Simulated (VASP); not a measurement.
# Ti (P6_3/mmc) in VASP: single point with PBE

Aim: the single point of Ti with PBE.

Everything below comes from runs of VASP 6.6.1. Logs are shortened: lines on timing, memory, paths and dates and some standing lists are left out, and cuts for length are marked.

### Step 1. The cell of the first run

Symmetry: P6_3/mmc, No. 194, hexagonal system. Conventional cell: a = 2.941 Å, b = 2.941 Å, c = 4.649 Å, α = 90.00°, β = 90.00°, γ = 120.00°. Within 3.8 Å of Ti (site symmetry -6m2) lie 12 Ti at 2.88 to 2.94 Å.

### Step 2. Single point, PBE, non-collinear spin, zero start, spin-orbit coupling

POSCAR reads:

```
Ti
1.0
    2.9405928029      0.0000000000      0.0000000000
   -1.4702964015      2.5466280695      0.0000000000
    0.0000000000      0.0000000000      4.6491315244
Ti
2
Direct
    0.3333333333      0.6666666667      0.7500000000
    0.6666666667      0.3333333333      0.2500000000
```

INCAR.step1 reads:

```
SYSTEM = Ti
PREC = Accurate
ENCUT = 520
EDIFF = 1E-7
ISMEAR = 0
SIGMA = 0.05
LREAL = .FALSE.
LASPH = .TRUE.
NELM = 150
ALGO = Normal
ISIF = 2
LWAVE = .FALSE.
LCHARG = .TRUE.
MAGMOM = 0 0 0 0 0 0
LSORBIT = .TRUE.
GGA_COMPAT = .FALSE.
LORBMOM = .TRUE.
LMAXMIX = 4
GGA = PE
NBANDS = 36
KPAR = 4
```

KPOINTS.step1 reads:

```
regular mesh
0
G
  16 16 10
  0 0 0
```

INCAR.step2 reads:

```
SYSTEM = Ti
PREC = Accurate
ENCUT = 520
EDIFF = 1E-7
ISMEAR = -5
SIGMA = 0.05
LREAL = .FALSE.
LASPH = .TRUE.
NELM = 150
ALGO = Normal
ISIF = 2
LWAVE = .FALSE.
LCHARG = .FALSE.
MAGMOM = 0 0 0 0 0 0
LORBIT = 11
LSORBIT = .TRUE.
GGA_COMPAT = .FALSE.
LORBMOM = .TRUE.
LMAXMIX = 4
GGA = PE
NBANDS = 36
NEDOS = 1001
ICHARG = 11
KPAR = 4
```

KPOINTS.step2 reads:

```
regular mesh
0
G
  24 24 15
  0 0 0
```

Potentials or basis: VASP PAW PBE potentials, release 64 (Ti_sv).

Run with:

```bash
> cat potpaw_PBE.64/Ti_sv/POTCAR > POTCAR
> cp INCAR.step1 INCAR
> cp KPOINTS.step1 KPOINTS
> mpirun -np 4 vasp_ncl > vasp.out
> cp INCAR.step2 INCAR
> cp KPOINTS.step2 KPOINTS
> mpirun -np 4 vasp_ncl > vasp.out
```

OUTCAR:

```text
SYSTEM = Ti
   PREC = Accurate
   ENCUT = 520
   EDIFF = 1E-7
   ISMEAR = -5
   LREAL = .FALSE.
   LASPH = .TRUE.
   NELM = 150
   ISIF = 2
   LORBIT = 11
   LSORBIT = .TRUE.
   GGA = PE
   ICHARG = 11

 ion  position               nearest neighbor table
   1  0.333  0.667  0.750-   2 2.88   2 2.88   2 2.88   2 2.88   2 2.88   2 2.88
   2  0.667  0.333  0.250-   1 2.88   1 2.88   1 2.88   1 2.88   1 2.88   1 2.88

  LATTYP: Found a hexagonal cell.
 ALAT       =     2.9405928029
 C/A-ratio  =     1.5810184667

  Lattice vectors:

 A1 = (   2.9405928029,   0.0000000000,   0.0000000000)
 A2 = (  -1.4702964015,   2.5466280695,   0.0000000000)
 A3 = (   0.0000000000,   0.0000000000,   4.6491315244)

Analysis of symmetry for initial positions (statically):
=====================================================================
 Subroutine PRICEL returns:
 Original cell was already a primitive cell.

 Routine SETGRP: Setting up the symmetry group for a
 hexagonal supercell.

 Subroutine GETGRP returns: Found 24 space group operations
 (whereof 12 operations were pure point group operations)
 out of a pool of 24 trial point group operations.

The static configuration has the point symmetry D_3d.
 The point group associated with its full space group is D_6h.

Analysis of symmetry for dynamics (positions and initial velocities):
=====================================================================
 Subroutine PRICEL returns:
 Original cell was already a primitive cell.

 Routine SETGRP: Setting up the symmetry group for a
 hexagonal supercell.

 Subroutine GETGRP returns: Found 24 space group operations
 (whereof 12 operations were pure point group operations)
 out of a pool of 24 trial point group operations.

The dynamic configuration has the point symmetry D_3d.
 The point group associated with its full space group is D_6h.

Analysis of structural, dynamic, and magnetic symmetry:
=====================================================================
 Subroutine PRICEL returns:
 Original cell was already a primitive cell.

 Routine SETGRP: Setting up the symmetry group for a
 hexagonal supercell.

 Subroutine GETGRP returns: Found 24 space group operations
 (whereof 12 operations were pure point group operations)
 out of a pool of 24 trial point group operations.

The overall configuration has the point symmetry D_3d.
 The point group associated with its full space group is D_6h.

 Subroutine INISYM returns: Found 24 space group operations
 (whereof 12 operations are pure point group operations),
 and found     1 'primitive' translations

----------------------------------------------------------------------------------------

                                     Primitive cell

  volume of cell :      34.8155

  direct lattice vectors                    reciprocal lattice vectors
     2.940592803  0.000000000  0.000000000     0.340067485  0.196338054  0.000000000
    -1.470296401  2.546628070  0.000000000     0.000000000  0.392676108  0.000000000
     0.000000000  0.000000000  4.649131524     0.000000000  0.000000000  0.215093936

  length of vectors
     2.940592803  2.940592803  4.649131524     0.392676108  0.392676108  0.215093936

  position of ions in fractional coordinates (direct lattice)
     0.333333333  0.666666667  0.750000000
     0.666666667  0.333333333  0.250000000

  ion indices of the primitive-cell ions
   primitive index   ion index
                 1           1
                 2           2

----------------------------------------------------------------------------------------

 KPOINTS: regular mesh

Automatic generation of k-mesh.
 Grid dimensions read from file:
 generate k-points for:   24   24   15

 Generating k-lattice:

  Cartesian coordinates                     Fractional coordinates (reciprocal lattice)
     0.014169479  0.008180752  0.000000000     0.041666667 -0.000000000  0.000000000
     0.000000000  0.016361505  0.000000000     0.000000000  0.041666667  0.000000000
     0.000000000  0.000000000  0.014339596     0.000000000  0.000000000  0.066666667

  Length of vectors
     0.016361505  0.016361505  0.014339596

  Shift w.r.t. Gamma in fractional coordinates (k-lattice)
     0.000000000  0.000000000  0.000000000

 TETIRR: Found   8481 inequivalent tetrahedra from    51840

 Subroutine IBZKPT returns following result:
 ===========================================

 Found    488 irreducible k-points:

 Following reciprocal coordinates:
            Coordinates               Weight
[... 51 lines left out ...]
   POTIM  = 0.5000    time-step for ionic-motion
   TEBEG  =    0.0;   TEEND  =   0.0 temperature during run
   PSTRESS=    0.0 pullay stress
   NELECT =      24.0000    total number of electrons
   NUPDOWN=      -1.0000    fix difference up-down
   EMIN   =  10.00;   EMAX   =-10.00  energy-range for DOS
   EFERMI =   0.00;   METHOD = LEGACY
   ISMEAR =    -5;   SIGMA  =   0.05  broadening in eV -4-tet -1-fermi 0-gaus
   EFERMI_NEDOS =   21; number of points for ismear=-14 and -15
   IALGO  =     38    algorithm
   IMIX   =      4    mixing-type and parameters
     AMIX     =   0.40;   BMIX     =  1.00
     AMIX_MAG =   1.60;   BMIX_MAG =  1.00
  volume/ion in A,a.u.               =      17.41       117.47
  Fermi-wavevector in a.u.,A,eV,Ry     =   1.446176  2.732876 28.455567  2.091425
  Thomas-Fermi vector in A             =   2.564274
   LORBIT       =     11    0 simple, 1 ext, 2 COOP (PROOUT), +10 PAW based schemes
   GGA     = PE    functional components
   LHFCALC =     F    Hartree Fock is set to
   AEXX    =    0.0000 exact exchange contribution
   IVDW    =     0    specifies the selected vdW correction
   LEPSILON=     F    determine dielectric tensor
   LRPA    =     F    only Hartree local field effects (RPA)
 Fermi weights with tetrahedron method with Bloechl corrections
  energy-cutoff  :      520.00
  volume of cell :       34.82
 maximum number of plane-waves:      1930
 NGX is ok and might be reduce to    24

 number of electron      24.0000002 magnetization       0.0000000      0.0000000      0.0000000

 Free energy of the ion-electron system (eV)
  ---------------------------------------------------
  ext. energy  EPLUGINS =         0.00000000
  ---------------------------------------------------
  free energy    TOTEN  =       -15.68336484 eV

  energy without entropy =      -15.68336484  energy(sigma->0) =      -15.68336484

 E-fermi :   8.3307     XC(G=0): -11.4867

 val. band max:        8.3435469843   @ k =   0.1250   0.0833   0.3333
 cond. band min:       8.3114732081   @ k =   0.3333   0.1667   0.4000
 fundamental gap:     -0.0320737762
 Fermi energy:         8.3306985944

 k-point     1 :       0.0000    0.0000    0.0000
  band No.  band energies     occupation
      1     -48.5535      1.00000
      2     -48.5535      1.00000
      3     -48.4172      1.00000
      4     -48.4172      1.00000
      5     -25.3003      1.00000
      6     -25.3003      1.00000
[... 925 lines left out ...]
     35      11.8619      0.00000
     36      11.8620      0.00000

 [... further k-points ...]

------------------------ aborting loop because EDIFF is reached ----------------------------------------

  FORCE on cell =-STRESS in cart. coord.  units (eV):
  Direction    XX          YY          ZZ          XY          YZ          ZX
  --------------------------------------------------------------------------------------
  -------------------------------------------------------------------------------------
  Total       -0.1247650     -0.1247650     -0.0882244      0.0000000      0.0000000     -0.0000000
  in kB       -5.7415775     -5.7415775     -4.0600077      0.0000000      0.0000000     -0.0000000
  external PRESSURE =      -5.1810542 kB  Pullay stress =       0.0000000 kB

 VOLUME and BASIS-vectors are now :
 -----------------------------------------------------------------------------
  energy-cutoff  :      520.00
  volume of cell :       34.82
      direct lattice vectors                 reciprocal lattice vectors
     2.940592803  0.000000000  0.000000000     0.340067485  0.196338054  0.000000000
    -1.470296401  2.546628070  0.000000000     0.000000000  0.392676108  0.000000000
     0.000000000  0.000000000  4.649131524     0.000000000  0.000000000  0.215093936

 POSITION                                       TOTAL-FORCE (eV/Angst)
 -----------------------------------------------------------------------------------
     -0.00000      1.69775      3.48685         0.000000      0.000000      0.000000
      1.47030      0.84888      1.16228        -0.000000      0.000000     -0.000000
 -----------------------------------------------------------------------------------
    total drift:                               -0.000000     -0.000000      0.000000

  FREE ENERGIE OF THE ION-ELECTRON SYSTEM (eV)
  ---------------------------------------------------
  free  energy   TOTEN  =       -15.6833648355 eV

  energy  without entropy=      -15.6833648355  energy(sigma->0) =      -15.68336484

 orbital moment (x)

 # of ion     p       d       tot
 ----------------------------------------
  1         0.000   0.000   0.000
  2         0.000  -0.000  -0.000
 ----------------------------------------
            0.000  -0.000  -0.000

 orbital moment (y)

 # of ion     p       d       tot
 ----------------------------------------
  1        -0.000   0.000   0.000
  2        -0.000   0.000   0.000
 ----------------------------------------
           -0.000   0.000   0.000

 orbital moment (z)

 # of ion     p       d       tot
 ----------------------------------------
  1         0.000  -0.000  -0.000
  2         0.000  -0.000  -0.000
 ----------------------------------------
            0.000  -0.000  -0.000

 Spin-Orbit-Coupling matrix elements

 Ion:    1  E_soc:     -0.0110593
 l=   1
     0.0000000    -0.0017459    -0.0017469
    -0.0017459     0.0000000    -0.0017459
    -0.0017469    -0.0017459     0.0000000
 l=   2
     0.0000000    -0.0000176     0.0000000    -0.0000176    -0.0000857
    -0.0000176     0.0000000    -0.0000598    -0.0000154    -0.0000176
     0.0000000    -0.0000598     0.0000000    -0.0000598     0.0000000
    -0.0000176    -0.0000154    -0.0000598     0.0000000    -0.0000176
    -0.0000857    -0.0000176     0.0000000    -0.0000176     0.0000000
 l=   3
     0.0000000     0.0000000     0.0000000     0.0000000     0.0000000     0.0000000     0.0000000
     0.0000000     0.0000000     0.0000000     0.0000000     0.0000000     0.0000000     0.0000000
     0.0000000     0.0000000     0.0000000     0.0000000     0.0000000     0.0000000     0.0000000
     0.0000000     0.0000000     0.0000000     0.0000000     0.0000000     0.0000000     0.0000000
     0.0000000     0.0000000     0.0000000     0.0000000     0.0000000     0.0000000     0.0000000
     0.0000000     0.0000000     0.0000000     0.0000000     0.0000000     0.0000000     0.0000000
     0.0000000     0.0000000     0.0000000     0.0000000     0.0000000     0.0000000     0.0000000

 Ion:    2  E_soc:     -0.0110593
 l=   1
     0.0000000    -0.0017459    -0.0017469
    -0.0017459     0.0000000    -0.0017459
    -0.0017469    -0.0017459     0.0000000
 l=   2
     0.0000000    -0.0000176     0.0000000    -0.0000176    -0.0000857
    -0.0000176     0.0000000    -0.0000598    -0.0000154    -0.0000176
     0.0000000    -0.0000598     0.0000000    -0.0000598     0.0000000
    -0.0000176    -0.0000154    -0.0000598     0.0000000    -0.0000176
    -0.0000857    -0.0000176     0.0000000    -0.0000176     0.0000000
 l=   3
     0.0000000     0.0000000     0.0000000     0.0000000     0.0000000     0.0000000     0.0000000
     0.0000000     0.0000000     0.0000000     0.0000000     0.0000000     0.0000000     0.0000000
     0.0000000     0.0000000     0.0000000     0.0000000     0.0000000     0.0000000     0.0000000
     0.0000000     0.0000000     0.0000000     0.0000000     0.0000000     0.0000000     0.0000000
     0.0000000     0.0000000     0.0000000     0.0000000     0.0000000     0.0000000     0.0000000
     0.0000000     0.0000000     0.0000000     0.0000000     0.0000000     0.0000000     0.0000000
     0.0000000     0.0000000     0.0000000     0.0000000     0.0000000     0.0000000     0.0000000

 total charge

# of ion       s       p       d       tot
------------------------------------------
    1        2.249   6.121   1.877  10.247
    2        2.249   6.121   1.877  10.247
--------------------------------------------------
tot          4.498  12.242   3.754  20.494

 magnetization (x)

# of ion       s       p       d       tot
------------------------------------------
    1       -0.000   0.000   0.000   0.000
    2        0.000   0.000  -0.000  -0.000
--------------------------------------------------
tot         -0.000   0.000   0.000   0.000

 magnetization (y)

# of ion       s       p       d       tot
------------------------------------------
    1        0.000  -0.000   0.000  -0.000
    2        0.000   0.000   0.000   0.000
--------------------------------------------------
tot          0.000  -0.000   0.000  -0.000

 magnetization (z)

# of ion       s       p       d       tot
------------------------------------------
    1        0.000   0.000   0.000   0.000
    2        0.000   0.000   0.000   0.000
--------------------------------------------------
tot          0.000   0.000   0.000   0.000
```

It took 7.1 min on 4 MPI ranks of Oxide Virtual Turin-like, shared host; peak memory 0.78 GiB.

What came out:

| Property | Result |
| --- | --- |
| Net moment | 0.00 μB per cell |
| Valence electrons inside the program's atomic spheres | Ti 10.25 |

Moments on the atoms (μB; x, y, z):
```
Ti  0.00 0.00 0.00
Ti  0.00 0.00 0.00
```
